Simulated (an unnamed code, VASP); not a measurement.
## Two plane-wave programs on Al5Cu3

Contents of INCAR:

```
PREC = Accurate
ENCUT = 600
EDIFF = 1E-6
ISMEAR = 0
SIGMA = 0.2
LREAL = False
LASPH = True
NELM = 60
ALGO = Normal
ISIF = 3
LWAVE = False
LCHARG = False
GGA = PE
IBRION = 2
NSW = 36
EDIFFG = -0.08
```

The input KPOINTS:

```
regular mesh
0
Gamma
  4 4 4
```

POSCAR

```
Al5Cu3
1.0
   -3.1094808100      3.1094808100      4.0138942800
    3.1094808100     -3.1094808100      4.0138942800
    3.1094808100      3.1094808100     -4.0138942800
Al Cu
5 3
Direct
    0.5000000000      0.5000000000      0.5000000000
    0.0000000000      0.0000000000      0.5000000000
    0.5000000000      0.0000000000      0.0000000000
    0.0000000000      0.5000000000      0.0000000000
    0.0000000000      0.0000000000      0.0000000000
    0.5000000000      0.0000000000      0.5000000000
    0.0000000000      0.5000000000      0.5000000000
    0.5000000000      0.5000000000      0.0000000000
```

Input for the unnamed code:

```yaml
crystal:
  lattice:
    - [-3.10948081, 3.10948081, 4.01389428]
    - [3.10948081, -3.10948081, 4.01389428]
    - [3.10948081, 3.10948081, -4.01389428]
  atoms:
    - { symbol: Al, position: [0.5, 0.5, 0.5] }
    - { symbol: Al, position: [0.0, 0.0, 0.5] }
    - { symbol: Al, position: [0.5, 0.0, 0.0] }
    - { symbol: Al, position: [0.0, 0.5, 0.0] }
    - { symbol: Al, position: [0.0, 0.0, 0.0] }
    - { symbol: Cu, position: [0.5, 0.0, 0.5] }
    - { symbol: Cu, position: [0.0, 0.5, 0.5] }
    - { symbol: Cu, position: [0.5, 0.5, 0.0] }
basis:
  ecutwfc: 420
kpoints:
  mp_grid: { grid: [4, 4, 4] }
hamiltonian:
  xc: pbe
scf:
  occupations: { method: gaussian, width: 0.2 }
  lower_state_search: "off"
output:
  forces: true
  stress: true
  eigenvalues: true
relax:
  adjacent_minimum: "off"
  f_tol: 0.08
  max_steps: 16
  cell: { stress_tol: 0.8 }
```

Change from the starting cell: species swapped into the Li3Mg5 type (I4/mmm, No. 139).

Alike in both runs: task relaxation of cell and atoms; functional PBE; k mesh 4 × 4 × 4; occupations gaussian, width 0.2 eV; no spin polarisation.

|  | VASP | unnamed code |
| --- | --- | --- |
| version | VASP 6.6.1 | unnamed code |
| potentials or method | VASP PAW PBE potentials, release 64 (Al, Cu), cutoff 600 eV | scalar-relativistic, plane waves, PAW |
| valence electrons in the cell | 48 | 72 |

|  | VASP | unnamed code | unnamed code less VASP |
| --- | --- | --- | --- |
| gap on the k mesh at the Fermi level, each at its own relaxed structure (eV) | none | none | - |
| relaxed volume (Å³/atom) | 14.50 | 14.49 | -0.005 |
| relaxed cell length with the largest relative difference (Å) | 5.465 | 5.455 | -0.0101 |

A gap of «none» marks a metal or a gap that the smearing closes. VASP's potentials hold 48 valence electrons a cell and the unnamed code's 72, so a difference there can come from the potentials and not from the codes.

Noted on VASP's run: the volume moved by over 15 %.

Run times:

|  | unnamed code | VASP |
| --- | --- | --- |
| wall time | 33 s | not given |
| run on | 1 thread | 1 core |
| processor | Arm Neoverse V2 | Intel Xeon 6975P-C (Granite Rapids) |
| launch command | `dft run input.yaml --threads 1 --pin off --max-ram 2560MiB --backend cpu --events-out ev --progress --plain --runs-dir out` | `mpirun -np 1 vasp_std > vasp.out` |

Each time is that of a single run on a shared host, so it is rough. The unnamed code's time covers its whole relaxation, of 6 steps. The unnamed code was a development build.
